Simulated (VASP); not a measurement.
# AlRu (Pm-3m) in VASP: a series of runs

The runs below take AlRu through single point, with r2SCAN+D4, r2SCAN.

All numbers are computed with VASP 6.6.1; they aren't measurements. Logs are shortened: lines on timing, memory, paths and dates and some standing lists are left out, and cuts for length are marked.

**1. The cell of the first run**

The structure is cubic, space group Pm-3m (No. 221). The conventional cell has a = 2.983 Å, b = 2.983 Å, c = 2.983 Å, α = 90.00°, β = 90.00°, γ = 90.00°. Within 3.4 Å of Al (site symmetry m-3m) lie 8 Ru at 2.58 Å and 6 Al at 2.98 Å. Within 3.4 Å of Ru (site symmetry m-3m) lie 8 Al at 2.58 Å and 6 Ru at 2.98 Å.

**2. Single point, r2SCAN+D4**

POSCAR

```
AlRu
1.0
    2.9826244057      0.0000000000      0.0000000000
    0.0000000000      2.9826244057      0.0000000000
    0.0000000000      0.0000000000      2.9826244057
Al Ru
1 1
Direct
    0.0000000000      0.0000000000      0.0000000000
    0.5000000000      0.5000000000      0.5000000000
```

INCAR.step1

```
PREC     = Accurate       # precision mode
ENCUT    = 550            # plane-wave cutoff, eV
ISMEAR   = 0              # smearing method
SIGMA    = 0.1            # smearing width, eV
LREAL    = F              # projectors in reciprocal space
LASPH    = T              # aspherical terms in the spheres
NELM     = 120            # most SCF steps
NBANDS   = 16             # bands
GGA      = PE             # functional
ALGO     = Normal         # electronic algorithm
EDIFF    = 1E-5           # SCF threshold, eV
LWAVE    = T              # write WAVECAR
LCHARG   = F              # write CHGCAR
GGA_COMPAT= F
```

INCAR.step2

```
PREC     = Accurate       # precision mode
ENCUT    = 550            # plane-wave cutoff, eV
EDIFF    = 1E-6           # SCF threshold, eV
ISMEAR   = 0              # smearing method
SIGMA    = 0.1            # smearing width, eV
LREAL    = F              # projectors in reciprocal space
LASPH    = T              # aspherical terms in the spheres
NELM     = 120            # most SCF steps
ALGO     = Normal         # electronic algorithm
ISIF     = 2              # what is computed and relaxed
LWAVE    = F              # write WAVECAR
LCHARG   = T              # write CHGCAR
METAGGA  = R2SCAN         # meta-GGA
LMIXTAU  = T            
IVDW     = 13             # dispersion correction
VDW_S6   = 1.0          
VDW_S8   = 0.6018749    
VDW_A1   = 0.51559235   
VDW_A2   = 5.77342911   
LELF     = T              # ELF
LVHAR    = T            
NBANDS   = 16             # bands
ISTART   = 1            
GGA_COMPAT= F
```

KPOINTS

```
Automatic mesh
0
Gamma
  14 14 14
```

Potentials or basis: VASP PAW PBE potentials, release 64 (Al, Ru_pv).

Run with:

```
$ cat potpaw_PBE.64/Al/POTCAR potpaw_PBE.64/Ru_pv/POTCAR > POTCAR
$ cp INCAR.step1 INCAR
$ mpirun -np 1 vasp_std > vasp.out
$ cp INCAR.step2 INCAR
$ mpirun -np 1 vasp_std > vasp.out
```

OUTCAR:

```text
PREC = Accurate
   ENCUT = 550
   EDIFF = 1E-6
   ISMEAR = 0
   LREAL = F
   LASPH = T
   NELM = 120
   ISIF = 2
   METAGGA = R2SCAN
   IVDW = 13
   ISTART = 1

 ion  position               nearest neighbor table
   1  0.000  0.000  0.000-   2 2.58   2 2.58   2 2.58   2 2.58   2 2.58   2 2.58   2 2.58   2 2.58

   2  0.500  0.500  0.500-   1 2.58   1 2.58   1 2.58   1 2.58   1 2.58   1 2.58   1 2.58   1 2.58

  LATTYP: Found a simple cubic cell.
 ALAT       =     2.9826244057

  Lattice vectors:

 A1 = (   2.9826244057,   0.0000000000,   0.0000000000)
 A2 = (   0.0000000000,   2.9826244057,   0.0000000000)
 A3 = (   0.0000000000,   0.0000000000,   2.9826244057)

Analysis of symmetry for initial positions (statically):
=====================================================================
 Subroutine PRICEL returns:
 Original cell was already a primitive cell.

 Routine SETGRP: Setting up the symmetry group for a
 simple cubic supercell.

 Subroutine GETGRP returns: Found 48 space group operations
 (whereof 48 operations were pure point group operations)
 out of a pool of 48 trial point group operations.

The static configuration has the point symmetry O_h .

Analysis of symmetry for dynamics (positions and initial velocities):
=====================================================================
 Subroutine PRICEL returns:
 Original cell was already a primitive cell.

 Routine SETGRP: Setting up the symmetry group for a
 simple cubic supercell.

 Subroutine GETGRP returns: Found 48 space group operations
 (whereof 48 operations were pure point group operations)
 out of a pool of 48 trial point group operations.

The dynamic configuration has the point symmetry O_h .

 Subroutine INISYM returns: Found 48 space group operations
 (whereof 48 operations are pure point group operations),
 and found     1 'primitive' translations

----------------------------------------------------------------------------------------

                                     Primitive cell

  volume of cell :      26.5336

  direct lattice vectors                    reciprocal lattice vectors
     2.982624406  0.000000000  0.000000000     0.335275202  0.000000000  0.000000000
     0.000000000  2.982624406  0.000000000     0.000000000  0.335275202  0.000000000
     0.000000000  0.000000000  2.982624406     0.000000000  0.000000000  0.335275202

  length of vectors
     2.982624406  2.982624406  2.982624406     0.335275202  0.335275202  0.335275202

[... 81 lines left out ...]
   LREAL  =      F    real-space projection
   EDIFFG = 0.1E-04   stopping-criterion for IOM
   NSW    =      0    number of steps for IOM
   IBRION =     -1    ionic relax: 0-MD 1-quasi-New 2-CG
   NFREE  =      0    steps in history (QN), initial steepest desc. (CG)
   ISIF   =      2    stress and relaxation
   ISYM   =      2    0-nonsym 1-usesym 2-fastsym
   POTIM  = 0.5000    time-step for ionic-motion
   TEBEG  =    0.0;   TEEND  =   0.0 temperature during run
   PSTRESS=    0.0 pullay stress
   NELECT =      17.0000    total number of electrons
   NUPDOWN=      -1.0000    fix difference up-down
   EMIN   =  10.00;   EMAX   =-10.00  energy-range for DOS
   EFERMI =   0.00;   METHOD = LEGACY
   ISMEAR =     0;   SIGMA  =   0.10  broadening in eV -4-tet -1-fermi 0-gaus
   EFERMI_NEDOS =   21; number of points for ismear=-14 and -15
   IALGO  =     38    algorithm
   IMIX   =      4    mixing-type and parameters
     AMIX     =   0.40;   BMIX     =  1.00
     AMIX_MAG =   1.60;   BMIX_MAG =  1.00
  volume/ion in A,a.u.               =      13.27        89.53
  Fermi-wavevector in a.u.,A,eV,Ry     =   1.411321  2.667011 27.100464  1.991828
  Thomas-Fermi vector in A             =   2.533185
   LORBIT       =      0    0 simple, 1 ext, 2 COOP (PROOUT), +10 PAW based schemes
   METAGGA = R2SCAN    functional components
   LHFCALC =     F    Hartree Fock is set to
   AEXX    =    0.0000 exact exchange contribution
   IVDW    =    13    specifies the selected vdW correction
   LEPSILON=     F    determine dielectric tensor
   LRPA    =     F    only Hartree local field effects (RPA)
 non-spin polarized calculation
 Gauss-broadening in eV      SIGMA  =   0.10
  energy-cutoff  :      550.00
  volume of cell :       26.53
 maximum number of plane-waves:       804
 NGX is ok and might be reduce to    24

 number of electron      16.9999996 magnetization

 Free energy of the ion-electron system (eV)
  ---------------------------------------------------
  ext. energy  EPLUGINS =         0.00000000
  ---------------------------------------------------
  free energy    TOTEN  =       -33.60789148 eV

  energy without entropy =      -33.59830060  energy(sigma->0) =      -33.60309604

 E-fermi :  10.6979     XC(G=0): -13.6665

 val. band max:       10.6977140281   @ k =   0.5000   0.3571   0.2857
 cond. band min:      10.7178380771   @ k =   0.0714   0.0714   0.0000
 fundamental gap:      0.0201240489
 Fermi energy:        10.6979485772

 k-point     1 :       0.0000    0.0000    0.0000
  band No.  band energies     occupation
      1     -32.3784      2.00000
      2     -32.3784      2.00000
      3     -32.3784      2.00000
      4       0.4682      2.00000
      5       6.9647      2.00000
      6       6.9648      2.00000
[... 433 lines left out ...]
      3     -32.3534      2.00000
      4       3.5080      2.00000
      5       6.5527      2.00000
      6       8.0506      2.00000
[... 8 lines left out ...]
     15      24.1828      0.00000
     16      25.9908      0.00000

 [... further k-points ...]

------------------------ aborting loop because EDIFF is reached ----------------------------------------

  DFT-D4 for vdW energy calculation

  Edisp (eV):   -0.32152

  FORCE on cell =-STRESS in cart. coord.  units (eV):
  Direction    XX          YY          ZZ          XY          YZ          ZX
  --------------------------------------------------------------------------------------
  -------------------------------------------------------------------------------------
  Total      -0.25751    -0.25751    -0.25751    -0.00000     0.00000    -0.00000
  in kB     -15.54900   -15.54900   -15.54900    -0.00000     0.00000    -0.00000
  external pressure =      -15.55 kB  Pullay stress =        0.00 kB

 VOLUME and BASIS-vectors are now :
 -----------------------------------------------------------------------------
  energy-cutoff  :      550.00
  volume of cell :       26.53
      direct lattice vectors                 reciprocal lattice vectors
     2.982624406  0.000000000  0.000000000     0.335275202  0.000000000  0.000000000
     0.000000000  2.982624406  0.000000000     0.000000000  0.335275202  0.000000000
     0.000000000  0.000000000  2.982624406     0.000000000  0.000000000  0.335275202

 POSITION                                       TOTAL-FORCE (eV/Angst)
 -----------------------------------------------------------------------------------
      0.00000      0.00000      0.00000         0.000000      0.000000      0.000000
      1.49131      1.49131      1.49131         0.000000      0.000000      0.000000
 -----------------------------------------------------------------------------------
    total drift:                                0.000000     -0.000000     -0.000000

  FREE ENERGIE OF THE ION-ELECTRON SYSTEM (eV)
  ---------------------------------------------------
  free  energy   TOTEN  =       -33.9294084887 eV

  energy  without entropy=      -33.9198176061  energy(sigma->0) =      -33.92461305
```

OSZICAR.step1:

```text
N       E                     dE             d eps       ncg     rms          rms(c)
DAV:   1     0.120224768537E+03    0.12022E+03   -0.93506E+03  3912   0.103E+03
DAV:   2    -0.129594384486E+02   -0.13318E+03   -0.12668E+03  4472   0.301E+02
DAV:   3    -0.149135060010E+02   -0.19541E+01   -0.19485E+01  4944   0.378E+01
DAV:   4    -0.149273530095E+02   -0.13847E-01   -0.13832E-01  4744   0.336E+00
DAV:   5    -0.149275603633E+02   -0.20735E-03   -0.20703E-03  4680   0.398E-01    0.125E+01
DAV:   6    -0.143381318821E+02    0.58943E+00   -0.22932E+00  4152   0.165E+01    0.240E+00
DAV:   7    -0.142653169263E+02    0.72815E-01   -0.18060E-01  4008   0.480E+00    0.212E+00
DAV:   8    -0.142500703924E+02    0.15247E-01   -0.17120E-02  4552   0.106E+00    0.194E-01
DAV:   9    -0.142499055776E+02    0.16481E-03   -0.28724E-04  4760   0.144E-01    0.128E-01
DAV:  10    -0.142499007845E+02    0.47931E-05   -0.24405E-05  4208   0.541E-02
   1 F= -.14249901E+02 E0= -.14245125E+02  d E =-.955167E-02
```

Wall time 2.4 min (1 thread of Intel Xeon 8481C, shared host); peak memory 0.18 GiB.

Results:

```
Free energy                : -33.9294 eV
Pressure                   : -1.6 GPa
Band gap on the k mesh     : zero (an odd number of electrons rules out a gap without spin polarisation)
Dispersion energy per atom : -0.161 eV
```

Caveat: the PAW data sets were made with another functional, which shifts forces and pressure a little.

**3. Single point, r2SCAN**

POSCAR

```
AlRu
1.0
    2.9826244071      0.0000000000      0.0000000000
    0.0000000000      2.9826244071      0.0000000000
    0.0000000000      0.0000000000      2.9826244071
Al Ru
1 1
Direct
    0.0000000000      0.0000000000      0.0000000000
    0.5000000000      0.5000000000      0.5000000000
```

INCAR.step1

```
ALGO = Normal
EDIFF = 1E-5
ENCUT = 550
GGA = PE
GGA_COMPAT = F
ISMEAR = 0
LASPH = T
LCHARG = F
LREAL = F
LWAVE = T
NBANDS = 16
NELM = 120
PREC = Accurate
SIGMA = 0.1
```

INCAR.step2

```
ALGO = Normal
EDIFF = 1E-6
ENCUT = 550
GGA_COMPAT = F
ISIF = 2
ISMEAR = 0
ISTART = 1
LASPH = T
LCHARG = F
LMIXTAU = T
LREAL = F
LWAVE = F
METAGGA = R2SCAN
NBANDS = 16
NELM = 120
PREC = Accurate
SIGMA = 0.1
```

KPOINTS

```
k-points
0
Gamma
  12 12 12
```

Potentials or basis: VASP PAW PBE potentials, release 64 (Al, Ru_pv).

Run with:

```
$ cat potpaw_PBE.64/Al/POTCAR potpaw_PBE.64/Ru_pv/POTCAR > POTCAR
$ cp INCAR.step1 INCAR
$ mpirun -np 1 vasp_std > vasp.out
$ cp INCAR.step2 INCAR
$ mpirun -np 1 vasp_std > vasp.out
```

It took 86 s on 1 thread of Intel Xeon 8481C, shared host; peak memory 0.17 GiB.

It converged, with:

| Item | Value |
| --- | --- |
| Free energy | -33.6180 eV |
| Pressure | -0.1 GPa |
| Band gap on the k mesh | zero (an odd number of electrons rules out a gap without spin polarisation) |

Levels at points of the mesh, in eV from the Fermi level:
| k point | band 6 | band 7 | band 8 | band 9 | band 10 | band 11 | band 12 | band 13 |
| --- | --- | --- | --- | --- | --- | --- | --- | --- |
| (0.00, 0.00, 0.00) | -3.72 | 0.19 | 0.19 | 0.19 | 6.58 | 6.58 | 6.58 | 10.37 |
| (0.50, 0.00, 0.00) | -2.83 | -1.69 | -1.69 | 0.46 | 2.56 | 7.75 | 10.37 | 11.68 |
| (0.50, 0.50, 0.00) | -1.47 | -1.47 | -1.25 | -1.25 | 1.76 | 5.73 | 6.87 | 10.37 |
| (0.50, 0.50, 0.50) | -4.95 | 1.86 | 1.86 | 3.27 | 4.36 | 4.36 | 4.36 | 9.07 |

Caveat: the PAW data sets were made with another functional, which shifts forces and pressure a little.

The gap in the log of VASP goes by the Fermi energy; the results here count the filled bands.